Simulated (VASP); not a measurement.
# SnSeO in VASP: single point with PBEsol

Aim: the single point of SnSeO with PBEsol.

All numbers are computed with VASP 6.6.1; they aren't measurements. Logs are shortened: lines on timing, memory, paths and dates and some standing lists are left out, and cuts for length are marked.

### Step 1. The cell of the first run

The cell holds a slab with vacuum, 3 atoms: a = 3.413 Å, b = 3.413 Å, c = 29.709 Å, α = 90.00°, β = 90.00°, γ = 120.00°.

### Step 2. Single point, PBEsol

Input file INCAR:

```
SYSTEM = SnSeO
  ALGO = Normal
  DIPOL = 0.5 0.5 0.303
  EDIFF = 1E-6
  ENCUT = 520
  GGA = PS
  GGA_COMPAT = .False.
  IDIPOL = 3
  ISIF = 2
  ISMEAR = -1
  LASPH = .True.
  LCHARG = .False.
  LDIPOL = .True.
  LREAL = .False.
  LWAVE = .False.
  NBANDS = 20
  NELM = 120
  NELMDL = -8
  PREC = Accurate
  SIGMA = 0.02
```

Input file KPOINTS:

```
k-points
0
Gamma
  6 6 1
  0 0 0
```

Input file POSCAR:

```
SnSeO
1.0
    3.4132055314      0.0000000000      0.0000000000
   -1.7066027657      2.9559226986      0.0000000000
    0.0000000000      0.0000000000     29.7091691608
Sn O Se
1 1 1
Direct
    0.3333333333      0.6666666667      0.3123266283
    0.6666666667      0.3333333333      0.3466445580
    0.6666666667      0.3333333333      0.2498391494
```

Potentials or basis: VASP PAW PBE potentials, release 64 (Sn_d, O, Se).

On the command line:

```
$ cat potpaw_PBE.64/Sn_d/POTCAR potpaw_PBE.64/O/POTCAR potpaw_PBE.64/Se/POTCAR > POTCAR
$ mpirun -np 1 vasp_std > vasp.out
```

OUTCAR:

```text
SYSTEM = SnSeO
   EDIFF = 1E-6
   ENCUT = 520
   GGA = PS
   ISIF = 2
   ISMEAR = -1
   LASPH = .True.
   LREAL = .False.
   NELM = 120
   NELMDL = -8
   PREC = Accurate

 ion  position               nearest neighbor table
   1  0.333  0.667  0.312-   2 2.22   2 2.22   2 2.22   3 2.71   3 2.71   3 2.71
   2  0.667  0.333  0.347-   1 2.22   1 2.22   1 2.22
   3  0.667  0.333  0.250-   1 2.71   1 2.71   1 2.71

  LATTYP: Found a hexagonal cell.
 ALAT       =     3.4132055314
 C/A-ratio  =     8.7041840544

  Lattice vectors:

 A1 = (   3.4132055314,   0.0000000000,   0.0000000000)
 A2 = (  -1.7066027657,   2.9559226986,   0.0000000000)
 A3 = (   0.0000000000,   0.0000000000,  29.7091691608)

Analysis of symmetry for initial positions (statically):
=====================================================================
 Subroutine PRICEL returns:
 Original cell was already a primitive cell.

 Routine SETGRP: Setting up the symmetry group for a
 hexagonal supercell.

 Subroutine GETGRP returns: Found  6 space group operations
 (whereof  6 operations were pure point group operations)
 out of a pool of 24 trial point group operations.

The static configuration has the point symmetry C_3v.

Analysis of symmetry for dynamics (positions and initial velocities):
=====================================================================
 Subroutine PRICEL returns:
 Original cell was already a primitive cell.

 Routine SETGRP: Setting up the symmetry group for a
 hexagonal supercell.

 Subroutine GETGRP returns: Found  6 space group operations
 (whereof  6 operations were pure point group operations)
 out of a pool of 24 trial point group operations.

The dynamic configuration has the point symmetry C_3v.

 Subroutine INISYM returns: Found  6 space group operations
 (whereof  6 operations are pure point group operations),
 and found     1 'primitive' translations

----------------------------------------------------------------------------------------

                                     Primitive cell

  volume of cell :     299.7409

  direct lattice vectors                    reciprocal lattice vectors
     3.413205531  0.000000000  0.000000000     0.292979720  0.169151920  0.000000000
    -1.706602766  2.955922699  0.000000000     0.000000000  0.338303840  0.000000000
     0.000000000  0.000000000 29.709169161     0.000000000  0.000000000  0.033659642

  length of vectors
     3.413205531  3.413205531 29.709169161     0.338303840  0.338303840  0.033659642

  position of ions in fractional coordinates (direct lattice)
     0.333333333  0.666666667  0.312326628
     0.666666667  0.333333333  0.346644558
     0.666666667  0.333333333  0.249839149

  ion indices of the primitive-cell ions
   primitive index   ion index
                 1           1
                 2           2
                 3           3

----------------------------------------------------------------------------------------

 KPOINTS: k-points

Automatic generation of k-mesh.
 Grid dimensions read from file:
 generate k-points for:    6    6    1

 Generating k-lattice:

  Cartesian coordinates                     Fractional coordinates (reciprocal lattice)
     0.048829953  0.028191987  0.000000000     0.166666667  0.000000000  0.000000000
     0.000000000  0.056383973  0.000000000     0.000000000  0.166666667  0.000000000
     0.000000000  0.000000000  0.033659642     0.000000000  0.000000000  1.000000000

  Length of vectors
     0.056383973  0.056383973  0.033659642

  Shift w.r.t. Gamma in fractional coordinates (k-lattice)
     0.000000000  0.000000000  0.000000000

 Subroutine IBZKPT returns following result:
 ===========================================

 Found      7 irreducible k-points:

 Following reciprocal coordinates:
            Coordinates               Weight
  0.000000  0.000000  0.000000      1.000000
  0.166667  0.000000  0.000000      6.000000
  0.333333  0.000000  0.000000      6.000000
  0.500000  0.000000  0.000000      3.000000
  0.166667  0.166667  0.000000      6.000000
  0.333333  0.166667  0.000000     12.000000
  0.333333  0.333333  0.000000      2.000000
   k-points           NKPTS =      7   k-points in BZ     NKDIM =      7   number of bands    NBANDS=     20
   number of dos      NEDOS =    301   number of ions     NIONS =      3
   total plane-waves  NPLWV = 175616
   dimension x,y,z NGX =    28 NGY =   28 NGZ =  224
   dimension x,y,z NGXF=    56 NGYF=   56 NGZF=  448
   ions per type =               1   1   1
   NGX,Y,Z   is equivalent  to a cutoff of  13.64, 13.64, 12.53 a.u.
   NGXF,Y,Z  is equivalent  to a cutoff of  27.28, 27.28, 25.07 a.u.
 SYSTEM =  SnSeO
   PREC   = accura    normal or accurate (medium, high low for compatibility)
   ISTART =      0    job   : 0-new  1-cont  2-samecut
   ICHARG =      2    charge: 1-file 2-atom 10-const
   ISPIN  =      1    spin polarized calculation?
   LNONCOLLINEAR =      F non collinear calculations
   LSORBIT =      F    spin-orbit coupling
   LASPH  =      T    aspherical Exc in radial PAW
   ENCUT  =  520.0 eV  38.22 Ry    6.18 a.u.   6.35  6.35 55.24*2*pi/ulx,y,z
   NELM   =    120;   NELMIN=  2; NELMDL= -8     # of ELM steps
   EDIFF  = 0.1E-05   stopping-criterion for ELM
   LREAL  =      F    real-space projection
   EDIFFG = 0.1E-04   stopping-criterion for IOM
   NSW    =      0    number of steps for IOM
   IBRION =     -1    ionic relax: 0-MD 1-quasi-New 2-CG
   NFREE  =      0    steps in history (QN), initial steepest desc. (CG)
   ISIF   =      2    stress and relaxation
   ISYM   =      2    0-nonsym 1-usesym 2-fastsym
   POTIM  = 0.5000    time-step for ionic-motion
   TEBEG  =    0.0;   TEEND  =   0.0 temperature during run
   PSTRESS=    0.0 pullay stress
   NELECT =      26.0000    total number of electrons
   NUPDOWN=      -1.0000    fix difference up-down
   EMIN   =  10.00;   EMAX   =-10.00  energy-range for DOS
   EFERMI =   0.00;   METHOD = LEGACY
   ISMEAR =    -1;   SIGMA  =   0.02  broadening in eV -4-tet -1-fermi 0-gaus
   EFERMI_NEDOS =   21; number of points for ismear=-14 and -15
   IALGO  =     38    algorithm
   IMIX   =      4    mixing-type and parameters
     AMIX     =   0.40;   BMIX     =  1.00
     AMIX_MAG =   1.60;   BMIX_MAG =  1.00
  volume/ion in A,a.u.               =      99.91       674.25
  Fermi-wavevector in a.u.,A,eV,Ry     =   0.724687  1.369460  7.145393  0.525172
  Thomas-Fermi vector in A             =   1.815220
   LORBIT       =      0    0 simple, 1 ext, 2 COOP (PROOUT), +10 PAW based schemes
   GGA     = PS    functional components
   LHFCALC =     F    Hartree Fock is set to
   AEXX    =    0.0000 exact exchange contribution
   IVDW    =     0    specifies the selected vdW correction
   LEPSILON=     F    determine dielectric tensor
   LRPA    =     F    only Hartree local field effects (RPA)
 non-spin polarized calculation
  energy-cutoff  :      520.00
  volume of cell :      299.74
 maximum number of plane-waves:      8107
 NGX is ok and might be reduce to    28
   NGX = 13   NGY = 13   NGZ =111

 number of electron      26.0000005 magnetization

 dipolmoment           0.000000      0.000000      0.045046 electrons x Angstroem

 Free energy of the ion-electron system (eV)
  ---------------------------------------------------
  ext. energy  EPLUGINS =         0.00000000
  ---------------------------------------------------
  free energy    TOTEN  =       -14.50259197 eV

  energy without entropy =      -14.49449195  energy(sigma->0) =      -14.49854196

 E-fermi :  -3.3807     XC(G=0):  -2.3026

 val. band max:       -3.4046077382   @ k =   0.1667   0.0000   0.0000
 cond. band min:      -3.3725503515   @ k =   0.1667   0.0000   0.0000
 fundamental gap:      0.0320573868
 Fermi energy:        -3.3807264137

 k-point     1 :       0.0000    0.0000    0.0000
  band No.  band energies     occupation
      1     -25.6154      2.00000
      2     -25.6154      2.00000
      3     -25.5953      2.00000
      4     -25.4809      2.00000
      5     -25.4809      2.00000
      6     -22.3891      2.00000
[... 12 lines left out ...]
     19       2.5037      0.00000
     20       2.5037      0.00000

 k-point     2 :       0.1667    0.0000    0.0000
  band No.  band energies     occupation
      1     -25.6834      2.00000
      2     -25.5787      2.00000
      3     -25.5551      2.00000
      4     -25.5119      2.00000
      5     -25.4869      2.00000
      6     -22.1694      2.00000
[... 12 lines left out ...]
     19       2.8688      0.00000
     20       2.9287      0.00000

 k-point     3 :       0.3333    0.0000    0.0000
  band No.  band energies     occupation
      1     -25.7950      2.00000
      2     -25.5868      2.00000
      3     -25.5087      2.00000
      4     -25.4941      2.00000
      5     -25.4759      2.00000
      6     -21.6973      2.00000
[... 12 lines left out ...]
     19       3.7881      0.00000
     20       3.8871      0.00000

 k-point     4 :       0.5000    0.0000    0.0000
  band No.  band energies     occupation
      1     -25.8491      2.00000
      2     -25.6107      2.00000
      3     -25.5069      2.00000
      4     -25.4641      2.00000
      5     -25.4478      2.00000
      6     -21.4395      2.00000
[... 12 lines left out ...]
     19       5.0102      0.00000
     20       5.1595      0.00000

 k-point     5 :       0.1667    0.1667    0.0000
  band No.  band energies     occupation
      1     -25.7516      2.00000
      2     -25.5685      2.00000
      3     -25.5508      2.00000
      4     -25.5015      2.00000
      5     -25.4795      2.00000
      6     -21.8195      2.00000
[... 12 lines left out ...]
     19       3.4975      0.00000
     20       3.7146      0.00000

 k-point     6 :       0.3333    0.1667    0.0000
  band No.  band energies     occupation
      1     -25.8176      2.00000
      2     -25.5902      2.00000
      3     -25.5232      2.00000
      4     -25.5030      2.00000
      5     -25.4496      2.00000
      6     -21.4377      2.00000
[... 12 lines left out ...]
     19       4.7237      0.00000
     20       5.1875      0.00000

 k-point     7 :       0.3333    0.3333    0.0000
  band No.  band energies     occupation
      1     -25.8113      2.00000
      2     -25.5645      2.00000
      3     -25.5428      2.00000
      4     -25.5239      2.00000
      5     -25.4551      2.00000
      6     -21.3005      2.00000
[... 12 lines left out ...]
     19       5.9541      0.00000
     20       6.2830      0.00000

------------------------ aborting loop because EDIFF is reached ----------------------------------------

 vacuum level on the upper side and lower side of the slab       (xc-potential included)         0.391        -0.403

  FORCE on cell =-STRESS in cart. coord.  units (eV):
  Direction    XX          YY          ZZ          XY          YZ          ZX
  --------------------------------------------------------------------------------------
  -------------------------------------------------------------------------------------
  Total       -0.2956678     -0.2956678      0.6065309      0.0000000      0.0000000      0.0000000
  in kB       -1.5804056     -1.5804056      3.2420332      0.0000000      0.0000000      0.0000000
  external PRESSURE =       0.0270740 kB  Pullay stress =       0.0000000 kB

 VOLUME and BASIS-vectors are now :
 -----------------------------------------------------------------------------
  energy-cutoff  :      520.00
  volume of cell :      299.74
      direct lattice vectors                 reciprocal lattice vectors
     3.413205531  0.000000000  0.000000000     0.292979720  0.169151920  0.000000000
    -1.706602766  2.955922699  0.000000000     0.000000000  0.338303840  0.000000000
     0.000000000  0.000000000 29.709169161     0.000000000  0.000000000  0.033659642

 POSITION                                       TOTAL-FORCE (eV/Angst)
 -----------------------------------------------------------------------------------
     -0.00000      1.97062      9.27896        -0.000000      0.000000      0.288699
      1.70660      0.98531     10.29852        -0.000000      0.000000      0.037041
      1.70660      0.98531      7.42251         0.000000     -0.000000     -0.325740
 -----------------------------------------------------------------------------------
    total drift:                               -0.000000     -0.000000      0.000690

  FREE ENERGIE OF THE ION-ELECTRON SYSTEM (eV)
  ---------------------------------------------------
  free  energy   TOTEN  =       -14.5025919745 eV

  energy  without entropy=      -14.4944919481  energy(sigma->0) =      -14.49854196

 vacuum level on the upper side and lower side of the slab         2.545         1.737
```

It took 3.4 min on 1 thread of Intel Xeon 8259CL, shared host; peak memory 0.44 GiB.

Results:

```
Free energy            : -14.5026 eV
Largest force          : 0.326 eV/Å
Band gap on the k mesh : zero (bands 13 and 14 overlap by 0.42 eV)
```

Forces on the atoms (eV/Å):
```
Sn   0.000  0.000  0.289
O    0.000  0.000  0.037
Se   0.000  0.000 -0.326
```

Caveat: the PAW data sets were made with another functional, which shifts forces and pressure a little; spin-orbit coupling is left out, which moves the levels of the heavy elements.
